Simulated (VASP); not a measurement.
# DyMgSb3 (Pmmm) in VASP: notebook

DyMgSb3 is run at these levels: PBE; tasks: single point, relaxation of cell and atoms.

Program: VASP 6.6.1. These are calculated values, not measurements. Logs are shortened: lines on timing, memory, paths and dates and some standing lists are left out, and cuts for length are marked.

**1. The cell of the first run**

Symmetry: Pmmm, No. 47, orthorhombic system. The conventional cell has a = 4.272 Å, b = 4.290 Å, c = 7.901 Å, α = 90.00°, β = 90.00°, γ = 90.00°. Within 4.0 Å of Dy (site symmetry mmm) lie 8 Sb at 3.03 to 3.26 Å. Mg (site symmetry mmm) has 12 Sb at 3.37 to 4.49 Å and 4 Mg at 4.27 to 4.29 Å and 4 Dy at 4.50 Å within 4.5 Å. Within 3.9 Å of Sb (site symmetry mm2) lie 3 Sb at 2.98 to 3.26 Å and 2 Dy at 3.26 Å and 4 Mg at 3.37 Å. Within 4.0 Å of Sb (site symmetry mmm) lie 4 Dy at 3.03 Å and 4 Sb at 3.26 Å.

**2. Single point, PBE**

Input file INCAR:

```
SYSTEM = DyMgSb3
ALGO = Normal
EDIFF = 1E-6
ENCUT = 600
GGA = PE
GGA_COMPAT = .FALSE.
ISIF = 2
ISMEAR = 0
LASPH = .TRUE.
LCHARG = .TRUE.
LELF = .TRUE.
LMAXMIX = 6
LREAL = .FALSE.
LVHAR = .TRUE.
LWAVE = .FALSE.
NBANDS = 21
NELM = 200
PREC = Accurate
SIGMA = 0.1
```

Input file KPOINTS:

```
k-points
0
G
  10 10 6
  0 0 0
```

Input file POSCAR:

```
DyMgSb3
1.0
    4.2720888116      0.0000000000      0.0000000000
    0.0000000000      4.2901023697      0.0000000000
    0.0000000000      0.0000000000      7.9010011310
Dy Mg Sb
1 1 3
Direct
    0.5000000000      0.5000000000      0.5000000000
    0.5000000000      0.0000000000      0.0000000000
    0.0000000000      0.5000000000      0.8113196477
    0.0000000000      0.5000000000      0.1886803523
    0.0000000000      0.0000000000      0.5000000000
```

Potentials or basis: VASP PAW PBE potentials, release 64 (Dy_3, Mg, Sb), 4f in core.

On the command line:

```bash
> cat potpaw_PBE.64/Dy_3/POTCAR potpaw_PBE.64/Mg/POTCAR potpaw_PBE.64/Sb/POTCAR > POTCAR
> mpirun -np 1 vasp_std > vasp.out
```

OUTCAR:

```text
SYSTEM = DyMgSb3
   EDIFF = 1E-6
   ENCUT = 600
   GGA = PE
   ISIF = 2
   ISMEAR = 0
   LASPH = .TRUE.
   LREAL = .FALSE.
   NELM = 200
   PREC = Accurate

 ion  position               nearest neighbor table
   1  0.500  0.500  0.500-   5 3.03   5 3.03   5 3.03   5 3.03   3 3.26   4 3.26   3 3.26   4 3.26

   2  0.500  0.000  0.000-   3 3.37   4 3.37   3 3.37   4 3.37   3 3.37   4 3.37   3 3.37   4 3.37

   3  0.000  0.500  0.811-   4 2.98   1 3.26   1 3.26   5 3.26   5 3.26   2 3.37   2 3.37   2 3.37
                             2 3.37
   4  0.000  0.500  0.189-   3 2.98   1 3.26   1 3.26   5 3.26   5 3.26   2 3.37   2 3.37   2 3.37
                             2 3.37
   5  0.000  0.000  0.500-   1 3.03   1 3.03   1 3.03   1 3.03   3 3.26   4 3.26   4 3.26   3 3.26

  LATTYP: Found a simple orthorhombic cell.
 ALAT       =     4.2720888116
 B/A-ratio  =     1.0042165692
 C/A-ratio  =     1.8494468349

  Lattice vectors:

 A1 = (   4.2720888116,   0.0000000000,   0.0000000000)
 A2 = (   0.0000000000,   4.2901023697,   0.0000000000)
 A3 = (   0.0000000000,   0.0000000000,   7.9010011310)

Analysis of symmetry for initial positions (statically):
=====================================================================
 Subroutine PRICEL returns:
 Original cell was already a primitive cell.

 Routine SETGRP: Setting up the symmetry group for a
 simple orthorhombic supercell.

 Subroutine GETGRP returns: Found  8 space group operations
 (whereof  8 operations were pure point group operations)
 out of a pool of  8 trial point group operations.

The static configuration has the point symmetry D_2h.

Analysis of symmetry for dynamics (positions and initial velocities):
=====================================================================
 Subroutine PRICEL returns:
 Original cell was already a primitive cell.

 Routine SETGRP: Setting up the symmetry group for a
 simple orthorhombic supercell.

 Subroutine GETGRP returns: Found  8 space group operations
 (whereof  8 operations were pure point group operations)
 out of a pool of  8 trial point group operations.

The dynamic configuration has the point symmetry D_2h.

 Subroutine INISYM returns: Found  8 space group operations
 (whereof  8 operations are pure point group operations),
 and found     1 'primitive' translations

----------------------------------------------------------------------------------------

                                     Primitive cell

  volume of cell :     144.8072

  direct lattice vectors                    reciprocal lattice vectors
     4.272088812  0.000000000  0.000000000     0.234077531  0.000000000  0.000000000
     0.000000000  4.290102370  0.000000000     0.000000000  0.233094671  0.000000000
     0.000000000  0.000000000  7.901001131     0.000000000  0.000000000  0.126566239

  length of vectors
     4.272088812  4.290102370  7.901001131     0.234077531  0.233094671  0.126566239

  position of ions in fractional coordinates (direct lattice)
     0.500000000  0.500000000  0.500000000
     0.500000000  0.000000000  0.000000000
     0.000000000  0.500000000  0.811319648
     0.000000000  0.500000000  0.188680352
     0.000000000  0.000000000  0.500000000

  ion indices of the primitive-cell ions
   primitive index   ion index
                 1           1
                 2           2
                 3           3
                 4           4
                 5           5

----------------------------------------------------------------------------------------

 KPOINTS: k-points

Automatic generation of k-mesh.
 Grid dimensions read from file:
 generate k-points for:   10   10    6

 Generating k-lattice:

  Cartesian coordinates                     Fractional coordinates (reciprocal lattice)
     0.023407753  0.000000000  0.000000000     0.100000000  0.000000000  0.000000000
     0.000000000  0.023309467  0.000000000     0.000000000  0.100000000  0.000000000
     0.000000000  0.000000000  0.021094373     0.000000000  0.000000000  0.166666667

  Length of vectors
     0.023407753  0.023309467  0.021094373

  Shift w.r.t. Gamma in fractional coordinates (k-lattice)
     0.000000000  0.000000000  0.000000000

 Subroutine IBZKPT returns following result:
 ===========================================

 Found    144 irreducible k-points:

 Following reciprocal coordinates:
            Coordinates               Weight
  0.000000  0.000000  0.000000      1.000000
  0.100000  0.000000  0.000000      2.000000
  0.200000  0.000000  0.000000      2.000000
  0.300000  0.000000  0.000000      2.000000
  0.400000  0.000000  0.000000      2.000000
  0.500000  0.000000  0.000000      1.000000
[... 16 lines left out ...]
  0.400000  0.300000  0.000000      4.000000
  0.500000  0.300000  0.000000      2.000000
 [... further k-points ...]
   k-points           NKPTS =    144   k-points in BZ     NKDIM =    144   number of bands    NBANDS=     21
   number of dos      NEDOS =    301   number of ions     NIONS =      5
   total plane-waves  NPLWV =  82944
   dimension x,y,z NGX =    36 NGY =   36 NGZ =   64
   dimension x,y,z NGXF=    72 NGYF=   72 NGZF=  128
   ions per type =               1   1   3
   NGX,Y,Z   is equivalent  to a cutoff of  14.01, 13.95, 13.47 a.u.
   NGXF,Y,Z  is equivalent  to a cutoff of  28.02, 27.90, 26.93 a.u.
 SYSTEM =  DyMgSb3
   PREC   = accura    normal or accurate (medium, high low for compatibility)
   ISTART =      0    job   : 0-new  1-cont  2-samecut
   ICHARG =      2    charge: 1-file 2-atom 10-const
   ISPIN  =      1    spin polarized calculation?
   LNONCOLLINEAR =      F non collinear calculations
   LSORBIT =      F    spin-orbit coupling
   LASPH  =      T    aspherical Exc in radial PAW
   ENCUT  =  600.0 eV  44.10 Ry    6.64 a.u.   8.53  8.57 15.78*2*pi/ulx,y,z
   NELM   =    200;   NELMIN=  2; NELMDL= -5     # of ELM steps
   EDIFF  = 0.1E-05   stopping-criterion for ELM
   LREAL  =      F    real-space projection
   EDIFFG = 0.1E-04   stopping-criterion for IOM
   NSW    =      0    number of steps for IOM
   IBRION =     -1    ionic relax: 0-MD 1-quasi-New 2-CG
   NFREE  =      0    steps in history (QN), initial steepest desc. (CG)
   ISIF   =      2    stress and relaxation
   ISYM   =      2    0-nonsym 1-usesym 2-fastsym
   POTIM  = 0.5000    time-step for ionic-motion
   TEBEG  =    0.0;   TEEND  =   0.0 temperature during run
   PSTRESS=    0.0 pullay stress
   NELECT =      26.0000    total number of electrons
   NUPDOWN=      -1.0000    fix difference up-down
   EMIN   =  10.00;   EMAX   =-10.00  energy-range for DOS
   EFERMI =   0.00;   METHOD = LEGACY
   ISMEAR =     0;   SIGMA  =   0.10  broadening in eV -4-tet -1-fermi 0-gaus
   EFERMI_NEDOS =   21; number of points for ismear=-14 and -15
   IALGO  =     38    algorithm
   IMIX   =      4    mixing-type and parameters
     AMIX     =   0.40;   BMIX     =  1.00
     AMIX_MAG =   1.60;   BMIX_MAG =  1.00
  volume/ion in A,a.u.               =      28.96       195.44
  Fermi-wavevector in a.u.,A,eV,Ry     =   0.923569  1.745292 11.605489  0.852979
  Thomas-Fermi vector in A             =   2.049220
   LORBIT       =      0    0 simple, 1 ext, 2 COOP (PROOUT), +10 PAW based schemes
   GGA     = PE    functional components
   LHFCALC =     F    Hartree Fock is set to
   AEXX    =    0.0000 exact exchange contribution
   IVDW    =     0    specifies the selected vdW correction
   LEPSILON=     F    determine dielectric tensor
   LRPA    =     F    only Hartree local field effects (RPA)
 non-spin polarized calculation
 Gauss-broadening in eV      SIGMA  =   0.10
  energy-cutoff  :      600.00
  volume of cell :      144.81
 maximum number of plane-waves:      4862
 NGX is ok and might be reduce to    36

 number of electron      26.0000003 magnetization

 Free energy of the ion-electron system (eV)
  ---------------------------------------------------
  ext. energy  EPLUGINS =         0.00000000
  ---------------------------------------------------
  free energy    TOTEN  =       -20.04806880 eV

  energy without entropy =      -20.03475356  energy(sigma->0) =      -20.04141118

 E-fermi :   5.5728     XC(G=0):  -9.4182

 val. band max:        5.5707706626   @ k =   0.2000   0.1000   0.3333
 cond. band min:       5.5776309107   @ k =   0.1000   0.5000   0.3333
 fundamental gap:      0.0068602481
 Fermi energy:         5.5727762675

 k-point     1 :       0.0000    0.0000    0.0000
  band No.  band energies     occupation
      1     -18.1516      2.00000
      2     -18.1280      2.00000
      3     -18.1159      2.00000
      4      -5.7603      2.00000
      5      -3.5738      2.00000
      6      -3.3068      2.00000
[... 13 lines left out ...]
     20       8.7958      0.00000
     21       9.0025      0.00000

 k-point     2 :       0.1000    0.0000    0.0000
  band No.  band energies     occupation
      1     -18.1503      2.00000
      2     -18.1262      2.00000
      3     -18.1247      2.00000
      4      -5.6967      2.00000
      5      -3.5163      2.00000
      6      -3.2888      2.00000
[... 13 lines left out ...]
     20       8.8472      0.00000
     21       8.9263      0.00000

 k-point     3 :       0.2000    0.0000    0.0000
  band No.  band energies     occupation
      1     -18.1477      2.00000
      2     -18.1472      2.00000
      3     -18.1215      2.00000
      4      -5.5213      2.00000
      5      -3.3551      2.00000
      6      -3.2405      2.00000
[... 13 lines left out ...]
     20       8.8466      0.00000
     21       8.8855      0.00000
[... 457 lines left out ...]
 k-point    23 :       0.4000    0.3000    0.0000
  band No.  band energies     occupation
      1     -18.1865      2.00000
      2     -18.1594      2.00000
      3     -18.1371      2.00000
      4      -4.6199      2.00000
      5      -3.2605      2.00000
      6      -2.7497      2.00000
[... 13 lines left out ...]
     20       9.2439      0.00000
     21      10.1867      0.00000

 k-point    24 :       0.5000    0.3000    0.0000
  band No.  band energies     occupation
      1     -18.1950      2.00000
      2     -18.1576      2.00000
      3     -18.1359      2.00000
      4      -4.5588      2.00000
      5      -3.2377      2.00000
      6      -2.7307      2.00000
[... 13 lines left out ...]
     20       9.6770      0.00000
     21       9.9171      0.00000

 [... further k-points ...]

------------------------ aborting loop because EDIFF is reached ----------------------------------------

  FORCE on cell =-STRESS in cart. coord.  units (eV):
  Direction    XX          YY          ZZ          XY          YZ          ZX
  --------------------------------------------------------------------------------------
  -------------------------------------------------------------------------------------
  Total        0.1771369      0.1018494      0.0863191     -0.0000000      0.0000000      0.0000000
  in kB        1.9598807      1.1268833      0.9550527     -0.0000000      0.0000000      0.0000000
  external PRESSURE =       1.3472722 kB  Pullay stress =       0.0000000 kB

 VOLUME and BASIS-vectors are now :
 -----------------------------------------------------------------------------
  energy-cutoff  :      600.00
  volume of cell :      144.81
      direct lattice vectors                 reciprocal lattice vectors
     4.272088812  0.000000000  0.000000000     0.234077531  0.000000000  0.000000000
     0.000000000  4.290102370  0.000000000     0.000000000  0.233094671  0.000000000
     0.000000000  0.000000000  7.901001131     0.000000000  0.000000000  0.126566239

 POSITION                                       TOTAL-FORCE (eV/Angst)
 -----------------------------------------------------------------------------------
      2.13604      2.14505      3.95050        -0.000000      0.000000      0.000000
      2.13604      0.00000      0.00000        -0.000000      0.000000      0.000000
      0.00000      2.14505      6.41024         0.000000      0.000000      0.019144
      0.00000      2.14505      1.49076        -0.000000      0.000000     -0.019144
      0.00000      0.00000      3.95050        -0.000000      0.000000      0.000000
 -----------------------------------------------------------------------------------
    total drift:                                0.000000      0.000000      0.000000

  FREE ENERGIE OF THE ION-ELECTRON SYSTEM (eV)
  ---------------------------------------------------
  free  energy   TOTEN  =       -20.0480687973 eV

  energy  without entropy=      -20.0347535589  energy(sigma->0) =      -20.04141118
```

Run time: 3.4 min. Hardware: 1 thread of Intel Xeon 6975P-C (Granite Rapids), shared host; peak memory 0.71 GiB.

Results:

| Item | Value |
| --- | --- |
| Free energy | -20.0481 eV |
| Pressure | 0.1 GPa |
| Largest force | 0.019 eV/Å |
| Band gap on the k mesh | zero (bands 13 and 14 overlap by 2.71 eV) |

Forces on the atoms (eV/Å):
```
Dy   0.000  0.000  0.000
Mg   0.000  0.000  0.000
Sb   0.000  0.000  0.019
Sb   0.000  0.000 -0.019
Sb   0.000  0.000  0.000
```

Levels at points of the mesh, in eV from the Fermi level:
```csv
k point,band 11,band 12,band 13,band 14,band 15,band 16
"(0.00, 0.00, 0.00)",-0.79,-0.51,-0.29,0.29,0.44,0.54
"(0.50, 0.00, 0.00)",-1.93,-1.36,0.25,0.70,0.87,1.97
"(0.00, 0.50, 0.00)",-0.63,-0.52,-0.41,1.26,1.27,2.18
"(0.50, 0.50, 0.00)",-2.64,-1.66,-0.56,-0.17,0.13,1.21
"(0.00, 0.00, 0.50)",-1.25,-1.02,-0.35,1.21,1.43,1.69
"(0.50, 0.00, 0.50)",-2.28,-0.60,1.21,1.46,1.83,2.04
"(0.00, 0.50, 0.50)",-1.65,-1.42,-1.15,0.79,1.73,2.62
"(0.50, 0.50, 0.50)",-2.52,-2.32,-1.38,-0.85,-0.09,1.34
```

Caveat: spin-orbit coupling is left out, which moves the levels of the heavy elements; the 4f electrons are frozen in the core, so they carry no moment and show no levels. Spin polarisation is off, so any magnetic state and its effect on volume and gap are missing.

**3. Relaxation of cell and atoms, PBE**

This run uses another cell than the first one, of 29.02 Å³/atom.

Input file INCAR:

```
SYSTEM = DyMgSb3
  PREC = Accurate
  ENCUT = 600
  EDIFF = 1E-7
  ISMEAR = 0
  SIGMA = 0.1
  LREAL = .FALSE.
  LASPH = .TRUE.
  NELM = 200
  ALGO = Normal
  ISIF = 3
  LWAVE = .FALSE.
  LCHARG = .FALSE.
  GGA = PE
  IBRION = 2
  NSW = 100
  EDIFFG = -0.01
  GGA_COMPAT = .FALSE.
  NELMIN = 4
  LMAXMIX = 6
```

Input file KPOINTS:

```
regular mesh
0
G
  10 8 6
  0 0 0
```

Input file POSCAR:

```
DyMgSb3
1.0
    4.1950106195      0.0000000000      0.0000000000
    0.0000000000      4.4002699961      0.0000000000
    0.0000000000      0.0000000000      7.8608981773
Dy Mg Sb
1 1 3
Direct
    0.5000000000      0.5000000000      0.5000000000
    0.5000000000      0.0000000000      0.0000000000
    0.0000000000      0.5000000000      0.8106876721
    0.0000000000      0.5000000000      0.1893123279
    0.0000000000      0.0000000000      0.5000000000
```

Potentials or basis: VASP PAW PBE potentials, release 64 (Dy_3, Mg, Sb), 4f in core.

On the command line:

```bash
> cat potpaw_PBE.64/Dy_3/POTCAR potpaw_PBE.64/Mg/POTCAR potpaw_PBE.64/Sb/POTCAR > POTCAR
> mpirun -np 1 vasp_std > vasp.out
```

Run time: 10 min. Hardware: 1 thread of Intel Xeon 6975P-C (Granite Rapids), shared host; peak memory 0.64 GiB.

The run converged. Its results:

| Item | Value |
| --- | --- |
| Free energy | -20.0536 eV |
| Relaxed volume | 29.06 Å³/atom |
| Relaxed cell | a = 4.299 Å, b = 4.285 Å, c = 7.887 Å, α = 90.00°, β = 90.00°, γ = 90.00° |
| Space group after relaxing (to 0.1 Å) | Pmmm (No. 47) |
| Energy gained by relaxing | 4.5 meV/atom |
| Ionic steps | 7 |
| Pressure after relaxing | 0.0 GPa |
| Largest force after relaxing | 0.009 eV/Å |
| Band gap on the k mesh | zero (bands 13 and 14 overlap by 2.60 eV) |

Forces in eV/Å, atoms in the order of the input:
```
Dy   0.000  0.000  0.000
Mg   0.000  0.000  0.000
Sb   0.000  0.000 -0.009
Sb   0.000  0.000  0.009
Sb   0.000  0.000  0.000
```

The path:
| step | energy change (eV) | largest force (eV/Å) | pressure (GPa) | volume (Å³) |
| --- | --- | --- | --- | --- |
| 1 | 0.0000 | 0.0667 | 0.15 | 145.11 |
| 2 | -0.0126 | 0.0187 | -0.08 | 145.68 |
| 3 | -0.0195 | 0.0490 | -0.42 | 146.51 |
| 4 | -0.0216 | 0.0443 | 0.20 | 144.67 |
| 5 | -0.0219 | 0.0461 | 0.04 | 145.13 |
| 6 | -0.0222 | 0.0317 | 0.02 | 145.20 |
| 7 | -0.0224 | 0.0088 | 0.00 | 145.30 |

Final structure:
```
Dy Mg Sb
1.0
     4.29891    0.00000    0.00000
     0.00000    4.28513    0.00000
     0.00000    0.00000    7.88735
Dy Mg Sb
1 1 3
Direct
  0.50000 0.50000 0.50000
  0.50000 0.00000 0.00000
  0.00000 0.50000 0.81064
  0.00000 0.50000 0.18936
  0.00000 0.00000 0.50000
```

Levels at points of the mesh, in eV from the Fermi level:
| k point | band 11 | band 12 | band 13 | band 14 | band 15 | band 16 |
| --- | --- | --- | --- | --- | --- | --- |
| (0.00, 0.00, 0.00) | -0.86 | -0.53 | -0.29 | 0.23 | 0.46 | 0.52 |
| (0.50, 0.00, 0.00) | -1.92 | -1.36 | 0.27 | 0.68 | 0.85 | 1.95 |
| (0.00, 0.50, 0.00) | -0.59 | -0.57 | -0.47 | 1.26 | 1.30 | 2.13 |
| (0.50, 0.50, 0.00) | -2.66 | -1.65 | -0.59 | -0.20 | 0.13 | 1.23 |
| (0.00, 0.00, 0.50) | -1.26 | -1.11 | -0.38 | 1.18 | 1.38 | 1.67 |
| (0.50, 0.00, 0.50) | -2.26 | -0.60 | 1.19 | 1.43 | 1.84 | 2.02 |
| (0.00, 0.50, 0.50) | -1.64 | -1.41 | -1.20 | 0.73 | 1.73 | 2.60 |
| (0.50, 0.50, 0.50) | -2.53 | -2.36 | -1.41 | -0.86 | -0.09 | 1.32 |

Caveat: spin-orbit coupling is left out, which moves the levels of the heavy elements; the 4f electrons are frozen in the core, so they carry no moment and show no levels. Spin polarisation is off, so any magnetic state and its effect on volume and gap are missing.
